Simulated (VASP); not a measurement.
A run of VASP 6.6.1 is set up as follows.

File POSCAR:

```
Si
1.0
    3.8321295590      0.0000000000      0.0000000000
   -1.9160647795      3.3187215487      0.0000000000
    0.0000000000      0.0000000000      6.2143925232
Si
4
Direct
    0.3333333333      0.6666666667     -0.0007260863
    0.6666666667      0.3333333333      0.4992739137
    0.3333333333      0.6666666667      0.3757260863
    0.6666666667      0.3333333333      0.8757260863
```

The input INCAR.step1:

```
SYSTEM = Si
PREC = Accurate ; ENCUT = 520
EDIFF = 1E-5 ; ISMEAR = 0
SIGMA = 0.01 ; LREAL = .False.
LASPH = .True. ; NELM = 100
ALGO = Normal ; ISIF = 2
LWAVE = .True. ; LCHARG = .False.
NBANDS = 16 ; GGA = PE
```

Contents of INCAR.step2:

```
SYSTEM = Si
PREC = Accurate ; ENCUT = 520
EDIFF = 1E-6 ; ISMEAR = 0
SIGMA = 0.01 ; LREAL = .False.
LASPH = .True. ; NELM = 100
ALGO = Normal ; ISIF = 2
LWAVE = .False. ; LCHARG = .False.
GGA = PE ; LHFCALC = .True.
HFSCREEN = 0.2079 ; PRECFOCK = Normal
NBANDS = 16 ; ISTART = 1
```

Contents of KPOINTS:

```
Automatic mesh
0
Gamma
  6 6 4
  0 0 0
```

Potentials or basis: VASP PAW PBE potentials, release 64 (Si).

The run is started by

```bash
$ cat potpaw_PBE.64/Si/POTCAR > POTCAR
$ cp INCAR.step1 INCAR
$ mpirun -np 1 vasp_std > vasp.out
$ cp INCAR.step2 INCAR
$ mpirun -np 1 vasp_std > vasp.out
```

**Question.** What does it give for the band gap on the k mesh?

**Answer.** 0.87 eV (least direct gap 1.54 eV).

**Question.** Estimate the pressure.

**Answer.** 1.5 GPa.

**Question.** What does it give for the largest force?

**Answer.** 0.022 eV/Å.

Stress tensor (GPa, compression positive):
```
0.37 0.00 0.00
0.00 0.37 0.00
0.00 0.00 3.89
```

Caveat: the cell differs from its parent crystal (uniaxial z strain -2.0%); the PAW data sets were made with another functional, which shifts forces and pressure a little. A k mesh can miss the band edges.

Cost: the HSE06 single point behind this (4 atoms in its input) took 54 min (wall time) on one MPI rank of virtual AMD Turin. The host was shared, so the time is rough.
